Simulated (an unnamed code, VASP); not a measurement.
**One calculation of TaSO3, two programs**

POSCAR

```
TaSO3
1.0
    2.7084990000      4.6912520000      0.0000000000
   -2.7084990000      4.6912520000      0.0000000000
    0.0000000000     -3.1275010000      4.8287690000
S Ta O
2 2 6
Direct
    0.2808000000      0.2808000000      0.8424000000
    0.7808000000      0.7808000000      0.3424000000
    0.0009000000      0.0009000000      0.0027000000
    0.5009000000      0.5009000000      0.5027000000
    0.1192700000      0.3637000000      0.2094000000
    0.7264300000      0.1192700000      0.2094000000
    0.3637000000      0.7264300000      0.2094000000
    0.2264300000      0.8637000000      0.7094000000
    0.8637000000      0.6192700000      0.7094000000
    0.6192700000      0.2264300000      0.7094000000
```

Contents of INCAR.step1:

```
SYSTEM = TaSO3
  ALGO = Normal
  EDIFF = 1E-4
  ENCUT = 520
  GGA = PE
  ISMEAR = 0
  LASPH = .True.
  LCHARG = .False.
  LREAL = .False.
  LWAVE = .True.
  NBANDS = 46
  NELM = 80
  PREC = Accurate
  SIGMA = 0.0218
```

INCAR.step2

```
SYSTEM = TaSO3
  ALGO = Normal
  EDIFF = 1E-7
  ENCUT = 520
  ISIF = 2
  ISMEAR = 0
  ISTART = 1
  LASPH = .True.
  LCHARG = .False.
  LMIXTAU = .True.
  LREAL = .False.
  LWAVE = .False.
  METAGGA = R2SCAN
  NBANDS = 46
  NELM = 80
  PREC = Accurate
  SIGMA = 0.0218
```

KPOINTS

```
k-points
0
Gamma
  6 6 6
  0 0 0
```

Input for the unnamed code:

```yaml
crystal:
  lattice:
    - [2.708499, 4.691252, 0.0]
    - [-2.708499, 4.691252, 0.0]
    - [0.0, -3.127501, 4.828769]
  atoms:
    - { symbol: S, position: [0.2808, 0.2808, 0.8424] }
    - { symbol: S, position: [0.7808, 0.7808, 0.3424] }
    - { symbol: Ta, position: [0.0009, 0.0009, 0.0027] }
    - { symbol: Ta, position: [0.5009, 0.5009, 0.5027] }
    - { symbol: O, position: [0.11927, 0.3637, 0.2094] }
    - { symbol: O, position: [0.72643, 0.11927, 0.2094] }
    - { symbol: O, position: [0.3637, 0.72643, 0.2094] }
    - { symbol: O, position: [0.22643, 0.8637, 0.7094] }
    - { symbol: O, position: [0.8637, 0.61927, 0.7094] }
    - { symbol: O, position: [0.61927, 0.22643, 0.7094] }
  symmetry: { tolerance: 0.0003 }
kpoints:
  mp_grid: { grid: [6, 6, 6], shift: [0, 0, 0] }
  band_path:
    path:
      - [0.0, 0.0, 0.0]
      - [0.0, 0.0, -0.5]
      - [0.26341816, -0.26341816, -0.5]
      - [0.47316368, -0.26341816, -0.23658184]
      - [0.0, -0.5, 0.0]
      - [0.0, 0.0, 0.0]
      - [0.36829092, -0.36829092, 0.0]
      - [0.36829092, -0.26341816, -0.36829092]
      - [0.5, 0.0, -0.5]
      - [0.0, 0.0, 0.0]
    npoints: 6
magnetization:
  spin_polarized: false
scf:
  occupations: { method: gaussian, width: 0.0218 }
  lower_state_search: "off"
  max_iter: 200
hamiltonian:
  pseudopotentials: { kind: paw }
  xc: r2scan
basis:
  ecutwfc: 500
  fft_grid_basis: typed
output:
  forces: true
  stress: true
  eigenvalues: true
  bader: true
  populations: true
  elf: true
  write_potential: true
  volumetric_format: npy
  dos:
    e_range: [-12, 8]
    de: 0.05
    projected: { site_lists: { O: [O], S: [S], Ta: [Ta] } }
checkpoint:
  read: saved_state
```

Alike in both runs: task single point; functional r2SCAN; k mesh 6 × 6 × 6; occupations gaussian, width 0.0218 eV; no spin polarisation.

|  | VASP | unnamed code |
| --- | --- | --- |
| version | VASP 6.6.1 | unnamed code |
| potentials or method | VASP PAW PBE potentials, release 64 (S, Ta_pv, O) | PAW plane waves |
| plane-wave cutoff (eV) | 520 | 500 |
| valence electrons in the cell | 70 | 74 |

|  | VASP | unnamed code | unnamed code less VASP |
| --- | --- | --- | --- |
| pressure (GPa) | -3.5 | -3.9 | -0.45 |
| traceless stress, the component that is largest in VASP (GPa) | -2.36 | -2.40 | -0.034 |
| rms of the force components (eV/Å) | 0.990 | 1.010 | +0.0198 |

VASP's potentials were made for PBE, not for r2SCAN. Atom by atom the forces differ by 0.028 eV/Å (rms over components). With one functional, cell and mesh, what is left measures potentials, basis and numerics. VASP's potentials hold 70 valence electrons a cell and the unnamed code's 74, so a difference there can come from the potentials and not from the codes. The unnamed code's warnings: structure snapped to symmetry.

Spin-orbit coupling is off throughout.
